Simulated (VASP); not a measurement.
# NaCl (Fm-3m) in VASP: single point with PBE

Aim: the single point of NaCl with PBE.

All numbers are computed with VASP 6.6.1; they aren't measurements. Logs are shortened: lines on timing, memory, paths and dates and some standing lists are left out, and cuts for length are marked.

**1. The cell of the first run**

The structure is cubic, space group Fm-3m (No. 225). Conventional cell: a = 5.605 Å, b = 5.605 Å, c = 5.605 Å, α = 90.00°, β = 90.00°, γ = 90.00°. Na (site symmetry m-3m) has 6 Cl at 2.80 Å within 3.7 Å. Within 3.7 Å of Cl (site symmetry m-3m) lie 6 Na at 2.80 Å.

**2. Single point, PBE**

The input, INCAR:

```
SYSTEM = NaCl
ALGO = Normal ; EDIFF = 1E-6
ENCUT = 500 ; GGA = PE
GGA_COMPAT = .False. ; ISIF = 2
ISMEAR = 1 ; LASPH = .True.
LCHARG = .False. ; LREAL = .False.
LWAVE = .False. ; NBANDS = 14
NELM = 120 ; PREC = Accurate
SIGMA = 0.2
```

The input, KPOINTS:

```
k-points
0
Gamma
  6 6 6
  0 0 0
```

The input, POSCAR:

```
NaCl
1.0
    0.0000000000      2.8026988303      2.8026988303
    2.8026988303      0.0000000000      2.8026988303
    2.8026988303      2.8026988303      0.0000000000
Na Cl
1 1
Direct
    0.0000000000      0.0000000000      0.0000000000
    0.5000000000      0.5000000000      0.5000000000
```

Potentials or basis: VASP PAW PBE potentials, release 64 (Na_pv, Cl).

Command:

```bash
> cat potpaw_PBE.64/Na_pv/POTCAR potpaw_PBE.64/Cl/POTCAR > POTCAR
> mpirun -np 1 vasp_std > vasp.out
```

OUTCAR:

```text
SYSTEM = NaCl
   EDIFF = 1E-6
   ENCUT = 500
   GGA = PE
   ISIF = 2
   ISMEAR = 1
   LASPH = .True.
   LREAL = .False.
   NELM = 120
   PREC = Accurate

 ion  position               nearest neighbor table
   1  0.000  0.000  0.000-
   2  0.500  0.500  0.500-

  LATTYP: Found a face centered cubic cell.
 ALAT       =     5.6053976606

  Lattice vectors:

 A1 = (   0.0000000000,   2.8026988303,   2.8026988303)
 A2 = (   2.8026988303,   0.0000000000,   2.8026988303)
 A3 = (   2.8026988303,   2.8026988303,   0.0000000000)

Analysis of symmetry for initial positions (statically):
=====================================================================
 Subroutine PRICEL returns:
 Original cell was already a primitive cell.

 Routine SETGRP: Setting up the symmetry group for a
 face centered cubic supercell.

 Subroutine GETGRP returns: Found 48 space group operations
 (whereof 48 operations were pure point group operations)
 out of a pool of 48 trial point group operations.

The static configuration has the point symmetry O_h .

Analysis of symmetry for dynamics (positions and initial velocities):
=====================================================================
 Subroutine PRICEL returns:
 Original cell was already a primitive cell.

 Routine SETGRP: Setting up the symmetry group for a
 face centered cubic supercell.

 Subroutine GETGRP returns: Found 48 space group operations
 (whereof 48 operations were pure point group operations)
 out of a pool of 48 trial point group operations.

The dynamic configuration has the point symmetry O_h .

 Subroutine INISYM returns: Found 48 space group operations
 (whereof 48 operations are pure point group operations),
 and found     1 'primitive' translations

----------------------------------------------------------------------------------------

                                     Primitive cell

  volume of cell :      44.0311

  direct lattice vectors                    reciprocal lattice vectors
     0.000000000  2.802698830  2.802698830    -0.178399475  0.178399475  0.178399475
     2.802698830  0.000000000  2.802698830     0.178399475 -0.178399475  0.178399475
     2.802698830  2.802698830  0.000000000     0.178399475  0.178399475 -0.178399475

  length of vectors
     3.963614697  3.963614697  3.963614697     0.308996955  0.308996955  0.308996955

  position of ions in fractional coordinates (direct lattice)
     0.000000000  0.000000000  0.000000000
     0.500000000  0.500000000  0.500000000

  ion indices of the primitive-cell ions
   primitive index   ion index
                 1           1
                 2           2

----------------------------------------------------------------------------------------

 KPOINTS: k-points

Automatic generation of k-mesh.
 Grid dimensions read from file:
 generate k-points for:    6    6    6

 Generating k-lattice:

  Cartesian coordinates                     Fractional coordinates (reciprocal lattice)
    -0.029733246  0.029733246  0.029733246     0.166666667  0.000000000  0.000000000
     0.029733246 -0.029733246  0.029733246     0.000000000  0.166666667  0.000000000
     0.029733246  0.029733246 -0.029733246     0.000000000  0.000000000  0.166666667

  Length of vectors
     0.051499492  0.051499492  0.051499492

  Shift w.r.t. Gamma in fractional coordinates (k-lattice)
     0.000000000  0.000000000  0.000000000

 Subroutine IBZKPT returns following result:
 ===========================================

 Found     16 irreducible k-points:

 Following reciprocal coordinates:
            Coordinates               Weight
  0.000000  0.000000  0.000000      1.000000
  0.166667  0.000000  0.000000      8.000000
  0.333333  0.000000  0.000000      8.000000
  0.500000  0.000000  0.000000      4.000000
  0.166667  0.166667  0.000000      6.000000
  0.333333  0.166667  0.000000     24.000000
[... 8 lines left out ...]
 -0.333333  0.333333  0.166667     24.000000
 -0.333333  0.500000  0.166667     12.000000
   k-points           NKPTS =     16   k-points in BZ     NKDIM =     16   number of bands    NBANDS=     14
   number of dos      NEDOS =    301   number of ions     NIONS =      2
   total plane-waves  NPLWV =  27000
   dimension x,y,z NGX =    30 NGY =   30 NGZ =   30
   dimension x,y,z NGXF=    60 NGYF=   60 NGZF=   60
   ions per type =               1   1
   NGX,Y,Z   is equivalent  to a cutoff of  12.58, 12.58, 12.58 a.u.
   NGXF,Y,Z  is equivalent  to a cutoff of  25.17, 25.17, 25.17 a.u.
 SYSTEM =  NaCl
   PREC   = accura    normal or accurate (medium, high low for compatibility)
   ISTART =      0    job   : 0-new  1-cont  2-samecut
   ICHARG =      2    charge: 1-file 2-atom 10-const
   ISPIN  =      1    spin polarized calculation?
   LNONCOLLINEAR =      F non collinear calculations
   LSORBIT =      F    spin-orbit coupling
   LASPH  =      T    aspherical Exc in radial PAW
   ENCUT  =  500.0 eV  36.75 Ry    6.06 a.u.   7.23  7.23  7.23*2*pi/ulx,y,z
   NELM   =    120;   NELMIN=  2; NELMDL= -5     # of ELM steps
   EDIFF  = 0.1E-05   stopping-criterion for ELM
   LREAL  =      F    real-space projection
   EDIFFG = 0.1E-04   stopping-criterion for IOM
   NSW    =      0    number of steps for IOM
   IBRION =     -1    ionic relax: 0-MD 1-quasi-New 2-CG
   NFREE  =      0    steps in history (QN), initial steepest desc. (CG)
   ISIF   =      2    stress and relaxation
   ISYM   =      2    0-nonsym 1-usesym 2-fastsym
   POTIM  = 0.5000    time-step for ionic-motion
   TEBEG  =    0.0;   TEEND  =   0.0 temperature during run
   PSTRESS=    0.0 pullay stress
   NELECT =      14.0000    total number of electrons
   NUPDOWN=      -1.0000    fix difference up-down
   EMIN   =  10.00;   EMAX   =-10.00  energy-range for DOS
   EFERMI =   0.00;   METHOD = LEGACY
   ISMEAR =     1;   SIGMA  =   0.20  broadening in eV -4-tet -1-fermi 0-gaus
   EFERMI_NEDOS =   21; number of points for ismear=-14 and -15
   IALGO  =     38    algorithm
   IMIX   =      4    mixing-type and parameters
     AMIX     =   0.40;   BMIX     =  1.00
     AMIX_MAG =   1.60;   BMIX_MAG =  1.00
  volume/ion in A,a.u.               =      22.02       148.57
  Fermi-wavevector in a.u.,A,eV,Ry     =   1.117372  2.111527 16.987145  1.248520
  Thomas-Fermi vector in A             =   2.253994
   LORBIT       =      0    0 simple, 1 ext, 2 COOP (PROOUT), +10 PAW based schemes
   GGA     = PE    functional components
   LHFCALC =     F    Hartree Fock is set to
   AEXX    =    0.0000 exact exchange contribution
   IVDW    =     0    specifies the selected vdW correction
   LEPSILON=     F    determine dielectric tensor
   LRPA    =     F    only Hartree local field effects (RPA)
 non-spin polarized calculation
 Methfessel and Paxton  Order N= 1 SIGMA  =   0.20
  energy-cutoff  :      500.00
  volume of cell :       44.03
 maximum number of plane-waves:      1139
 NGX is ok and might be reduce to    30

 number of electron      14.0000003 magnetization

 Free energy of the ion-electron system (eV)
  ---------------------------------------------------
  ext. energy  EPLUGINS =         0.00000000
  ---------------------------------------------------
  free energy    TOTEN  =        -6.76628744 eV

  energy without entropy =       -6.77476895  energy(sigma->0) =       -6.76911461

 E-fermi :  -0.5853     XC(G=0):  -8.2460

 val. band max:       -0.6250050045   @ k =   0.0000   0.0000   0.0000
 cond. band min:       4.5548186756   @ k =   0.0000   0.0000   0.0000
 fundamental gap:      5.1798236801
 Fermi energy:        -0.5853351109

 k-point     1 :       0.0000    0.0000    0.0000
  band No.  band energies     occupation
      1     -21.4070      2.00000
      2     -21.4070      2.00000
      3     -21.4070      2.00000
      4     -13.3265      2.00000
      5      -0.6250      1.32851
      6      -0.6250      1.32851
      7      -0.6250      1.32850
      8       4.5548      0.00000
      9      10.5147      0.00000
     10      10.5147      0.00000
     11      10.5147      0.00000
     12      12.6996      0.00000
     13      12.6996      0.00000
     14      14.3376      0.00000

 k-point     2 :       0.1667    0.0000    0.0000
  band No.  band energies     occupation
      1     -21.4151      2.00000
      2     -21.4076      2.00000
      3     -21.4076      2.00000
      4     -13.2414      2.00000
      5      -1.2423      2.00003
      6      -0.6967      1.79954
      7      -0.6967      1.79953
      8       5.3783      0.00000
      9       9.7314      0.00000
     10      10.8049      0.00000
     11      10.8049      0.00000
     12      12.3853      0.00000
     13      12.3853      0.00000
     14      15.4605      0.00000

 k-point     3 :       0.3333    0.0000    0.0000
  band No.  band energies     occupation
      1     -21.4310      2.00000
      2     -21.4087      2.00000
      3     -21.4087      2.00000
      4     -13.0636      2.00000
      5      -2.1989      2.00000
      6      -0.8335      2.07084
      7      -0.8335      2.07084
      8       6.4848      0.00000
      9       9.5472      0.00000
     10      10.6252      0.00000
     11      10.6252      0.00000
     12      13.4894      0.00000
     13      13.4894      0.00000
     14      14.7468      0.00000
[... 188 lines left out ...]
 k-point    15 :      -0.3333    0.3333    0.1667
  band No.  band energies     occupation
      1     -21.4286      2.00000
      2     -21.4190      2.00000
      3     -21.4136      2.00000
      4     -12.9206      2.00000
      5      -2.1364      2.00000
      6      -1.6362      2.00000
      7      -1.1736      2.00026
      8       8.3417      0.00000
      9       8.6038      0.00000
     10       9.4176      0.00000
     11      11.3299      0.00000
     12      13.7042      0.00000
     13      15.1486      0.00000
     14      16.1423      0.00000

 k-point    16 :      -0.3333    0.5000    0.1667
  band No.  band energies     occupation
      1     -21.4255      2.00000
      2     -21.4190      2.00000
      3     -21.4175      2.00000
      4     -12.9083      2.00000
      5      -2.1003      2.00000
      6      -1.5617      2.00000
      7      -1.3617      2.00000
      8       7.8301      0.00000
      9       8.2888      0.00000
     10       9.9708      0.00000
     11      11.5484      0.00000
     12      14.7275      0.00000
     13      15.7277      0.00000
     14      15.8372      0.00000

------------------------ aborting loop because EDIFF is reached ----------------------------------------

  FORCE on cell =-STRESS in cart. coord.  units (eV):
  Direction    XX          YY          ZZ          XY          YZ          ZX
  --------------------------------------------------------------------------------------
  -------------------------------------------------------------------------------------
  Total        0.3242001      0.3242001      0.3242001      0.0000000      0.0000000      0.0000000
  in kB       11.7968066     11.7968066     11.7968066      0.0000000      0.0000000      0.0000000
  external PRESSURE =      11.7968066 kB  Pullay stress =       0.0000000 kB

 VOLUME and BASIS-vectors are now :
 -----------------------------------------------------------------------------
  energy-cutoff  :      500.00
  volume of cell :       44.03
      direct lattice vectors                 reciprocal lattice vectors
     0.000000000  2.802698830  2.802698830    -0.178399475  0.178399475  0.178399475
     2.802698830  0.000000000  2.802698830     0.178399475 -0.178399475  0.178399475
     2.802698830  2.802698830  0.000000000     0.178399475  0.178399475 -0.178399475

 POSITION                                       TOTAL-FORCE (eV/Angst)
 -----------------------------------------------------------------------------------
      0.00000      0.00000      0.00000         0.000000     -0.000000      0.000000
      2.80270      2.80270      2.80270        -0.000000      0.000000     -0.000000
 -----------------------------------------------------------------------------------
    total drift:                               -0.000000      0.000000      0.000000

  FREE ENERGIE OF THE ION-ELECTRON SYSTEM (eV)
  ---------------------------------------------------
  free  energy   TOTEN  =        -6.7662874395 eV

  energy  without entropy=       -6.7747689534  energy(sigma->0) =       -6.76911461
```

Run time: 10 s. Hardware: 1 thread of Intel Xeon 8481C, shared host; peak memory 0.16 GiB.

Results:

```
Free energy            : -6.7663 eV
Pressure               : 1.2 GPa
Band gap on the k mesh : 5.18 eV
```
